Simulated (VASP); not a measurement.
# PdSO in VASP: notebook

Aim: see how the results for PdSO move with the level of theory and the settings. Levels: PBE, r2SCAN. Tasks: single point.

Everything below comes from runs of VASP 6.6.1. Logs are shortened: lines on timing, memory, paths and dates and some standing lists are left out, and cuts for length are marked.

**1. The cell of the first run**

The cell holds a slab with vacuum, 3 atoms: a = 3.858 Å, b = 3.858 Å, c = 29.564 Å, α = 90.00°, β = 90.00°, γ = 120.00°.

**2. Single point, PBE**

File INCAR:

```
PREC     = Accurate       # precision mode
ENCUT    = 520            # plane-wave cutoff, eV
EDIFF    = 1E-6           # SCF threshold, eV
ISMEAR   = -1             # smearing method
SIGMA    = 0.02           # smearing width, eV
LREAL    = F              # projectors in reciprocal space
LASPH    = T              # aspherical terms in the spheres
NELM     = 120            # most SCF steps
ALGO     = Normal         # electronic algorithm
ISIF     = 2              # what is computed and relaxed
LWAVE    = F              # write WAVECAR
LCHARG   = F              # write CHGCAR
LDIPOL   = T            
IDIPOL   = 3            
DIPOL    = 0.5 0.5 0.304
GGA      = PE             # functional
NBANDS   = 22             # bands
GGA_COMPAT= F            
NELMDL   = -8
```

File KPOINTS:

```
Automatic mesh
0
Gamma
  12 12 1
```

File POSCAR:

```
PdSO
1.0
    3.8581936277      0.0000000000      0.0000000000
   -1.9290968139      3.3412936943      0.0000000000
    0.0000000000      0.0000000000     29.5638845584
Pd O S
1 1 1
Direct
    0.3333333333      0.6666666667      0.3020435415
    0.6666666667      0.3333333333      0.3328083315
    0.6666666667      0.3333333333      0.2784245926
```

Potentials or basis: VASP PAW PBE potentials, release 64 (Pd_sv_GW, O, S).

Launch:

```
> cat potpaw_PBE.64/Pd_sv_GW/POTCAR potpaw_PBE.64/O/POTCAR potpaw_PBE.64/S/POTCAR > POTCAR
> mpirun -np 1 vasp_std > vasp.out
```

OUTCAR:

```text
PREC = Accurate
   ENCUT = 520
   EDIFF = 1E-6
   ISMEAR = -1
   LREAL = F
   LASPH = T
   NELM = 120
   ISIF = 2
   GGA = PE
   NELMDL = -8

 ion  position               nearest neighbor table
   1  0.333  0.667  0.302-   3 2.33   3 2.33   3 2.33
   2  0.667  0.333  0.333-   3 1.61
   3  0.667  0.333  0.278-   2 1.61   1 2.33   1 2.33   1 2.33

  LATTYP: Found a hexagonal cell.
 ALAT       =     3.8581936277
 C/A-ratio  =     7.6626233443

  Lattice vectors:

 A1 = (   3.8581936277,   0.0000000000,   0.0000000000)
 A2 = (  -1.9290968139,   3.3412936943,   0.0000000000)
 A3 = (   0.0000000000,   0.0000000000,  29.5638845584)

Analysis of symmetry for initial positions (statically):
=====================================================================
 Subroutine PRICEL returns:
 Original cell was already a primitive cell.

 Routine SETGRP: Setting up the symmetry group for a
 hexagonal supercell.

 Subroutine GETGRP returns: Found  6 space group operations
 (whereof  6 operations were pure point group operations)
 out of a pool of 24 trial point group operations.

The static configuration has the point symmetry C_3v.

Analysis of symmetry for dynamics (positions and initial velocities):
=====================================================================
 Subroutine PRICEL returns:
 Original cell was already a primitive cell.

 Routine SETGRP: Setting up the symmetry group for a
 hexagonal supercell.

 Subroutine GETGRP returns: Found  6 space group operations
 (whereof  6 operations were pure point group operations)
 out of a pool of 24 trial point group operations.

The dynamic configuration has the point symmetry C_3v.

 Subroutine INISYM returns: Found  6 space group operations
 (whereof  6 operations are pure point group operations),
 and found     1 'primitive' translations

----------------------------------------------------------------------------------------

                                     Primitive cell

  volume of cell :     381.1186

  direct lattice vectors                    reciprocal lattice vectors
     3.858193628  0.000000000  0.000000000     0.259188651  0.149642637  0.000000000
    -1.929096814  3.341293694  0.000000000     0.000000000  0.299285274  0.000000000
     0.000000000  0.000000000 29.563884558     0.000000000  0.000000000  0.033825054

  length of vectors
[... 82 lines left out ...]
   IBRION =     -1    ionic relax: 0-MD 1-quasi-New 2-CG
   NFREE  =      0    steps in history (QN), initial steepest desc. (CG)
   ISIF   =      2    stress and relaxation
   ISYM   =      2    0-nonsym 1-usesym 2-fastsym
   POTIM  = 0.5000    time-step for ionic-motion
   TEBEG  =    0.0;   TEEND  =   0.0 temperature during run
   PSTRESS=    0.0 pullay stress
   NELECT =      30.0000    total number of electrons
   NUPDOWN=      -1.0000    fix difference up-down
   EMIN   =  10.00;   EMAX   =-10.00  energy-range for DOS
   EFERMI =   0.00;   METHOD = LEGACY
   ISMEAR =    -1;   SIGMA  =   0.02  broadening in eV -4-tet -1-fermi 0-gaus
   EFERMI_NEDOS =   21; number of points for ismear=-14 and -15
   IALGO  =     38    algorithm
   IMIX   =      4    mixing-type and parameters
     AMIX     =   0.40;   BMIX     =  1.00
     AMIX_MAG =   1.60;   BMIX_MAG =  1.00
  volume/ion in A,a.u.               =     127.04       857.31
  Fermi-wavevector in a.u.,A,eV,Ry     =   0.701609  1.325849  6.697540  0.492255
  Thomas-Fermi vector in A             =   1.786082
   LORBIT       =      0    0 simple, 1 ext, 2 COOP (PROOUT), +10 PAW based schemes
   GGA     = PE    functional components
   LHFCALC =     F    Hartree Fock is set to
   AEXX    =    0.0000 exact exchange contribution
   IVDW    =     0    specifies the selected vdW correction
   LEPSILON=     F    determine dielectric tensor
   LRPA    =     F    only Hartree local field effects (RPA)
 non-spin polarized calculation
  energy-cutoff  :      520.00
  volume of cell :      381.12
 maximum number of plane-waves:     10317
 NGX is ok and might be reduce to    30
   NGX = 15   NGY = 15   NGZ =109

 dipolmoment           0.000000      0.000000     -0.000002 electrons x Angstroem

 number of electron      29.9999993 magnetization

 dipolmoment           0.000000      0.000000      0.089158 electrons x Angstroem

 Free energy of the ion-electron system (eV)
  ---------------------------------------------------
  ext. energy  EPLUGINS =         0.00000000
  ---------------------------------------------------
  free energy    TOTEN  =       -12.95246389 eV

  energy without entropy =      -12.94982443  energy(sigma->0) =      -12.95114416

 E-fermi :  -2.9832     XC(G=0):  -1.7039

 val. band max:       -3.0244305179   @ k =   0.0833  -0.0000   0.0000
 cond. band min:      -2.9296814095   @ k =   0.1667   0.1667   0.0000
 fundamental gap:      0.0947491083
 Fermi energy:        -2.9831561918

 k-point     1 :       0.0000    0.0000    0.0000
  band No.  band energies     occupation
      1     -88.1334      2.00000
      2     -53.9159      2.00000
      3     -53.9159      2.00000
      4     -53.8815      2.00000
      5     -25.1185      2.00000
      6     -16.4583      2.00000
[... 464 lines left out ...]
     21       4.5007      0.00000
     22       4.8756      0.00000

------------------------ aborting loop because EDIFF is reached ----------------------------------------

 vacuum level on the upper side and lower side of the slab       (xc-potential included)         0.514        -0.622

  FORCE on cell =-STRESS in cart. coord.  units (eV):
  Direction    XX          YY          ZZ          XY          YZ          ZX
  --------------------------------------------------------------------------------------
  -------------------------------------------------------------------------------------
  Total        0.3577476      0.3577476      0.4448252     -0.0000000      0.0000000     -0.0000000
  in kB        1.5039282      1.5039282      1.8699921     -0.0000000      0.0000000     -0.0000000
  external PRESSURE =       1.6259495 kB  Pullay stress =       0.0000000 kB

 VOLUME and BASIS-vectors are now :
 -----------------------------------------------------------------------------
  energy-cutoff  :      520.00
  volume of cell :      381.12
      direct lattice vectors                 reciprocal lattice vectors
     3.858193628  0.000000000  0.000000000     0.259188651  0.149642637  0.000000000
    -1.929096814  3.341293694  0.000000000     0.000000000  0.299285274  0.000000000
     0.000000000  0.000000000 29.563884558     0.000000000  0.000000000  0.033825054

 POSITION                                       TOTAL-FORCE (eV/Angst)
 -----------------------------------------------------------------------------------
     -0.00000      2.22753      8.92958        -0.000000      0.000000      0.061858
      1.92910      1.11376      9.83911         0.000000     -0.000000      0.470727
      1.92910      1.11376      8.23131         0.000000     -0.000000     -0.532586
 -----------------------------------------------------------------------------------
    total drift:                                0.000001     -0.000000      0.001501

  FREE ENERGIE OF THE ION-ELECTRON SYSTEM (eV)
  ---------------------------------------------------
  free  energy   TOTEN  =       -12.9524638867 eV

  energy  without entropy=      -12.9498244316  energy(sigma->0) =      -12.95114416

 vacuum level on the upper side and lower side of the slab         1.792         0.629
```

Run time: 6.3 min. Hardware: 1 thread of Intel Xeon Platinum 8375C at 2.90GHz (Ice Lake), shared host; peak memory 0.58 GiB.

Results:

```yaml
Free_energy: -12.9525 eV
Largest_force: 0.533 eV/Å
Band_gap_on_the_k_mesh: zero (bands 15 and 16 overlap by 0.07 eV)
```

Forces on the atoms (eV/Å):
```
Pd   0.000  0.000  0.062
O    0.000  0.000  0.471
S    0.000  0.000 -0.533
```

**3. Single point, r2SCAN**

POSCAR is that of step 2.

File INCAR.step1:

```
PREC = Accurate
ENCUT = 520
ISMEAR = -1
SIGMA = 0.02
LREAL = False
LASPH = True
NELM = 100
LDIPOL = True
IDIPOL = 3
DIPOL = 0.5 0.5 0.304
NBANDS = 18
GGA = PE
ALGO = Normal
EDIFF = 1E-4
LWAVE = True
LCHARG = False
```

File INCAR.step2:

```
PREC = Accurate
ENCUT = 520
EDIFF = 1E-7
ISMEAR = -1
SIGMA = 0.02
LREAL = False
LASPH = True
NELM = 100
ALGO = Normal
ISIF = 2
LWAVE = False
LCHARG = True
LDIPOL = True
IDIPOL = 3
DIPOL = 0.5 0.5 0.304
METAGGA = R2SCAN
LMIXTAU = True
LELF = True
LVHAR = True
LVACPOTAV = True
NBANDS = 18
ISTART = 1
```

KPOINTS is that of step 2.

Potentials or basis: VASP PAW PBE potentials, release 64 (Pd, O, S).

Launch:

```
> cat potpaw_PBE.64/Pd/POTCAR potpaw_PBE.64/O/POTCAR potpaw_PBE.64/S/POTCAR > POTCAR
> cp INCAR.step1 INCAR
> mpirun -np 1 vasp_std > vasp.out
> cp INCAR.step2 INCAR
> mpirun -np 1 vasp_std > vasp.out
```

Wall time 11 min (1 thread of Intel Xeon Platinum 8259CL at 2.50GHz (Skylake/Cascade Lake), shared host); peak memory 0.6 GiB.

The run converged. Its results:

| Item | Value |
| --- | --- |
| Free energy | -36.9632 eV |
| Largest force | 0.074 eV/Å |
| Band gap on the k mesh | zero (bands 11 and 12 overlap by 0.26 eV) |
| Work function of the upper face | 4.92 eV |
| Work function of the lower face | 3.64 eV |

Forces in eV/Å, atoms in the order of the input:
```
Pd   0.000  0.000  0.029
O    0.000  0.000  0.045
S    0.000  0.000 -0.074
```

Levels at points of the mesh, in eV from the Fermi level:
```
           k point  band 7  band 8  band 9  band 10  band 11  band 12  band 13  band 14  band 15  band 16
(0.00, 0.00, 0.00)   -4.41   -3.17   -1.94    -1.94     0.30     0.48     0.48     2.97     3.85     4.42
(0.50, 0.00, 0.00)   -4.23   -3.59   -3.21    -2.83    -1.78     0.17     2.23     5.05     6.02     6.56
```

Caveat: the PAW data sets were made with another functional, which shifts forces and pressure a little.
